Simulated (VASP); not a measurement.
A run of VASP 6.6.1:

The input INCAR:

```
PREC     = Accurate       # precision mode
ENCUT    = 600            # plane-wave cutoff, eV
EDIFF    = 1E-6           # SCF threshold, eV
ISMEAR   = -1             # smearing method
SIGMA    = 0.02           # smearing width, eV
LREAL    = False          # projectors in reciprocal space
LASPH    = True           # aspherical terms in the spheres
NELM     = 80             # most SCF steps
ALGO     = Normal         # electronic algorithm
ISIF     = 3              # what is computed and relaxed
LWAVE    = False          # write WAVECAR
LCHARG   = False          # write CHGCAR
GGA      = PE             # functional
IVDW     = 13             # dispersion correction
IBRION   = 2              # ionic algorithm
NSW      = 80             # ionic steps
EDIFFG   = -0.005         # ionic threshold
```

File KPOINTS:

```
regular mesh
0
Gamma
  12 12 2
```

Contents of POSCAR:

```
WSe2
1.0
    3.2787362217      0.0000000000      0.0000000000
   -1.6393681109      2.8394688603      0.0000000000
    0.0000000000      0.0000000000     12.7914883227
W Se
2 4
Direct
    0.3333333333      0.6666666667      0.2500000000
    0.6666666667      0.3333333333      0.7500000000
    0.6666666667      0.3333333333      0.3816771374
    0.6666666667      0.3333333333      0.1183228626
    0.3333333333      0.6666666667      0.8816771374
    0.3333333333      0.6666666667      0.6183228626
```

Potentials or basis: VASP PAW PBE potentials, release 64 (W_sv, Se).

Command:

```sh
$ cat potpaw_PBE.64/W_sv/POTCAR potpaw_PBE.64/Se/POTCAR > POTCAR
$ mpirun -np 1 vasp_std > vasp.out
```

Hardware: 1 thread of AMD EPYC 7R13, with other jobs on the host.

Q: Estimate the wall time of this run.

A: It took 29 min on 1 thread of AMD EPYC 7R13, with other jobs on the host, peak memory 0.4 GiB. Counts: scf iterations 85, k points 38, ion steps 14.
